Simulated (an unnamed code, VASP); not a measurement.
# One calculation of NaCl, two programs

```xyz
2
Lattice="0.0000 2.7321 2.7321 2.7321 0.0000 2.7321 2.7321 2.7321 0.0000" Properties=species:S:1:pos:R:3 pbc="T T T"
Na    0.0000    0.0000    0.0000
Cl    2.7321    2.7321    2.7321
```

Alike in both runs: functional LDA; k mesh 6 × 6 × 6; occupations gaussian, width 0.02 eV; no spin polarisation.

The unnamed code relaxed the structure, and its values are those at the end. VASP's run is a single point on that final structure, the one shown.

|  | VASP | unnamed code |
| --- | --- | --- |
| version | VASP 6.6.1 | unnamed code |
| potentials or method | VASP PAW LDA potentials, release 64 (Na_pv, Cl), cutoff 500 eV | scalar-relativistic, plane waves, PAW |
| valence electrons in the cell | 14 | 16 |

|  | VASP | unnamed code | unnamed code less VASP |
| --- | --- | --- | --- |
| gap on the k mesh at the Fermi level (eV) | 5.08 | 5.08 | -0.004 |
| least direct gap on the mesh (eV) | 5.08 | 5.08 | -0.004 |
| pressure (GPa) | 0.0 | 0.0 | -0.01 |

LDA's correlation is that of Perdew and Zunger in VASP and of Perdew and Wang (1992) in the unnamed code. VASP's potentials hold 14 valence electrons a cell and the unnamed code's 16, so a difference there can come from the potentials and not from the codes.

Run times:

- unnamed code: 1.1 s of wall time on 4 threads of an Intel Xeon 6975P-C (Granite Rapids), started by `dft run input.yaml --threads 4 --pin off --max-ram 10240MiB --backend cpu --events-out ev --progress --plain --runs-dir out`.

Each run was timed once on a shared host, so it is rough. The unnamed code's time covers its whole relaxation, of 6 steps. The unnamed code was a development build. These times show the scale of the cost.
